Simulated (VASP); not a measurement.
# Si (Fd-3m) in VASP: notebook, part 2 of 2

VASP 6.6.1.

**4. Vibrations by perturbation theory, LDA**

This run uses another cell than the first one, of 20.58 Å³/atom.

Contents of INCAR:

```
SYSTEM = Si
PREC     = Accurate       ! precision mode
ENCUT    = 500            ! plane-wave cutoff, eV
EDIFF    = 1E-8           ! SCF threshold, eV
ISMEAR   = -1             ! smearing method
SIGMA    = 0.1            ! smearing width, eV
LREAL    = .False.        ! projectors in reciprocal space
LASPH    = .True.         ! aspherical terms in the spheres
NELM     = 120            ! most SCF steps
ALGO     = Normal         ! electronic algorithm
ISIF     = 2              ! what is computed and relaxed
LWAVE    = .False.        ! write WAVECAR
LCHARG   = .True.         ! write CHGCAR
IBRION   = 8              ! ionic algorithm
NSW      = 1              ! ionic steps
GGA_COMPAT= .False.
```

Contents of KPOINTS:

```
regular mesh
0
Gamma
  8 8 8
  0 0 0
```

Contents of POSCAR:

```
Si
1.0
    0.0000000000      2.7404286781      2.7404286781
    2.7404286781      0.0000000000      2.7404286781
    2.7404286781      2.7404286781      0.0000000000
Si
2
Direct
    0.7500000000      0.7500000000      0.7500000000
    0.5000000000      0.5000000000      0.5000000000
```

Potentials or basis: VASP PAW LDA potentials, release 64 (Si).

Command:

```
> cat potpaw_LDA.64/Si/POTCAR > POTCAR
> mpirun -np 1 vasp_std > vasp.out
```

OUTCAR:

```text
SYSTEM = Si
   PREC = Accurate
   ENCUT = 500
   EDIFF = 1E-8
   ISMEAR = -1
   LREAL = .False.
   LASPH = .True.
   NELM = 120
   ISIF = 2
   IBRION = 8
   NSW = 1

 ion  position               nearest neighbor table
   1  0.750  0.750  0.750-   2 2.37   2 2.37   2 2.37   2 2.37
   2  0.500  0.500  0.500-   1 2.37   1 2.37   1 2.37   1 2.37

  LATTYP: Found a face centered cubic cell.
 ALAT       =     5.4808573562

  Lattice vectors:

 A1 = (   0.0000000000,   2.7404286781,   2.7404286781)
 A2 = (   2.7404286781,   0.0000000000,   2.7404286781)
 A3 = (   2.7404286781,   2.7404286781,   0.0000000000)

Analysis of symmetry for initial positions (statically):
=====================================================================
 Subroutine PRICEL returns:
 Original cell was already a primitive cell.

 Routine SETGRP: Setting up the symmetry group for a
 face centered cubic supercell.

 Subroutine GETGRP returns: Found 48 space group operations
 (whereof 24 operations were pure point group operations)
 out of a pool of 48 trial point group operations.

The static configuration has the point symmetry T_d .
 The point group associated with its full space group is O_h .

Analysis of symmetry for dynamics (positions and initial velocities):
=====================================================================
 Subroutine PRICEL returns:
 Original cell was already a primitive cell.

 Routine SETGRP: Setting up the symmetry group for a
 face centered cubic supercell.

[... 446 lines left out ...]
 POSITION                                       TOTAL-FORCE (eV/Angst)
 -----------------------------------------------------------------------------------
      4.11064      4.11064      4.11064        -0.000000     -0.000000     -0.000000
      2.74043      2.74043      2.74043         0.000000      0.000000      0.000000
 -----------------------------------------------------------------------------------
    total drift:                               -0.000000      0.000000     -0.000000

  FREE ENERGIE OF THE ION-ELECTRON SYSTEM (eV)
  ---------------------------------------------------
  free  energy   TOTEN  =       -11.8947505888 eV

  energy  without entropy=      -11.8932687455  energy(sigma->0) =      -11.89400967

[... ionic steps 2 to 3 ...]

--------------------------------------- Ionic step        4  -------------------------------------------

 Free energy of the ion-electron system (eV)
  ---------------------------------------------------
  ---------------------------------------------------
  free energy    TOTEN  =        -0.01758879 eV

  energy without entropy =       -0.01758879

------------------------ aborting loop because EDIFF is reached ----------------------------------------

 INTERNAL STRAIN TENSOR  FOR ION    1  DIRECTION 1   (eV/Angst):
 -----------------------------------------------------------------------------
     0.00397  0.00000  0.00000
     0.00000 -0.00096 -7.86680
     0.00000 -7.86680 -0.00096

 INTERNAL STRAIN TENSOR FOR ION    2 for displacements in x,y,z  (eV/Angst):
          X           Y           Z          XY          YZ          ZX
  --------------------------------------------------------------------------------
  x     0.00000    -0.00000    -0.00000     0.00000     7.86680     0.00000
  y    -0.00000     0.00000    -0.00000     0.00000     0.00000     7.86680
  z    -0.00000    -0.00000     0.00000     7.86680     0.00000     0.00000

 SECOND DERIVATIVES (NOT SYMMETRIZED)
 ------------------------------------
               1X          1Y          1Z          2X          2Y          2Z
  1X   -12.277939    0.000000    0.000000   12.277939    0.000000    0.000000
  1Y     0.000000  -12.277939    0.000000    0.000000   12.277939    0.000000
  1Z     0.000000    0.000000  -12.277939    0.000000    0.000000   12.277939
  2X    12.277939    0.000000    0.000000  -12.277939    0.000000    0.000000
  2Y     0.000000   12.277939    0.000000    0.000000  -12.277939    0.000000
  2Z     0.000000    0.000000   12.277939    0.000000    0.000000  -12.277939

 Eigenvectors and eigenvalues of the dynamical matrix
 ----------------------------------------------------

   1 f  =   14.618110 THz    91.848297 2PiTHz  487.607678 cm-1    60.455620 meV
             X         Y         Z           dx          dy          dz
      4.110643  4.110643  4.110643     0.000000   -0.707107    0.000000
      2.740429  2.740429  2.740429     0.000000    0.707107    0.000000
[... 21 lines left out ...]
   6 f  =    0.000000 THz     0.000000 2PiTHz    0.000000 cm-1     0.000000 meV
             X         Y         Z           dx          dy          dz
      4.110643  4.110643  4.110643     0.000000    0.000000    0.707107
      2.740429  2.740429  2.740429     0.000000    0.000000    0.707107

--------------------------------------------------------------------------------------------------------

 ELASTIC MODULI CONTR FROM IONIC RELAXATION (kBar)
 Direction    XX          YY          ZZ          XY          YZ          ZX
 --------------------------------------------------------------------------------
 XX          -0.0000      0.0000      0.0000      0.0000     -0.0000      0.0000
 YY           0.0000     -0.0000      0.0000      0.0000      0.0000     -0.0000
 ZZ           0.0000      0.0000     -0.0000     -0.0000      0.0000      0.0000
 XY           0.0000      0.0000     -0.0000   -196.1984      0.0000      0.0000
 YZ          -0.0000      0.0000      0.0000      0.0000   -196.1984      0.0000
 ZX           0.0000     -0.0000      0.0000      0.0000      0.0000   -196.1984
 --------------------------------------------------------------------------------
```

OSZICAR:

```text
N       E                     dE             d eps       ncg     rms          rms(c)
DAV:   1     0.752802273193E+01    0.75280E+01   -0.33860E+03   464   0.785E+02
DAV:   2    -0.118838789990E+02   -0.19412E+02   -0.18317E+02   752   0.825E+01
DAV:   3    -0.121373154837E+02   -0.25344E+00   -0.25343E+00   600   0.125E+01
[... 23 lines left out ...]
RMM:   7    -0.175885806639E-01    0.23583E-06   -0.18742E-07  2546   0.438E-04    0.629E-05
RMM:   8    -0.175888175126E-01   -0.23685E-06   -0.50448E-08  2613   0.879E-05    0.258E-05
RMM:   9    -0.175887657026E-01    0.51810E-07    0.17323E-08  2649   0.267E-05    0.478E-06
RMM:  10    -0.175888024346E-01   -0.36732E-07    0.20778E-08  2655   0.107E-05    0.171E-06
RMM:  11    -0.175887900624E-01    0.12372E-07    0.14391E-08  2388   0.510E-06    0.415E-07
RMM:  12    -0.175887926776E-01   -0.26152E-08   -0.30966E-10  1400   0.299E-06    0.177E-07
 Linear response finished
```

Run time: 32 s. Hardware: 1 thread of Intel Xeon (Emerald Rapids), shared host; peak memory 0.18 GiB.

Results:

| Property | Result |
| --- | --- |
| Highest phonon frequency at Γ | 488 cm⁻¹ |

Phonon frequencies in cm⁻¹ (negative: imaginary):
| q point | frequencies |
| --- | --- |
| (0.000, 0.000, 0.000) | 0 0 0 488 488 488 |

Caveat: the cell stands under pressure or tension, which shifts response properties.
